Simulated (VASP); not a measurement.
A run of VASP 6.6.1 is set up as follows.

Contents of INCAR:

```
SYSTEM = N
PREC = Accurate
ENCUT = 520
EDIFF = 1E-6
ISMEAR = 1
SIGMA = 0.05
LREAL = .FALSE.
LASPH = .TRUE.
NELM = 120
ALGO = Normal
ISIF = 2
LWAVE = .FALSE.
LCHARG = .FALSE.
GGA = PS
NBANDS = 12
GGA_COMPAT = .FALSE.
NELMDL = -8
```

Contents of KPOINTS:

```
regular mesh
0
G
  1 1 1
  0 0 0
```

POSCAR

```
N
1.0
    9.0000000000      0.0000000000      0.0000000000
    0.0000000000      9.5000000000      0.0000000000
    0.0000000000      0.0000000000     10.0000000000
N
2
Direct
    0.5000000000      0.5000000000      0.4450024511
    0.5000000000      0.5000000000      0.5549975489
```

Potentials or basis: VASP PAW PBE potentials, release 64 (N).

Run with:

```console
$ cat potpaw_PBE.64/N/POTCAR > POTCAR
$ mpirun -np 1 vasp_gam > vasp.out
```

(1) Predict the largest force.

(2) Estimate the gap between the frontier levels.

## Answers

(1) 1.872 eV/Å.

(2) 8.19 eV.

Caveat: the standard files for N, O and F lose accuracy on very short bonds; the PAW data sets were made with another functional, which shifts forces and pressure a little.

Timing: the PBEsol single point behind this (2 atoms in its input) needed 99 s on one MPI rank of Intel Xeon 8259CL. The host was shared with other jobs, which can slow a run.
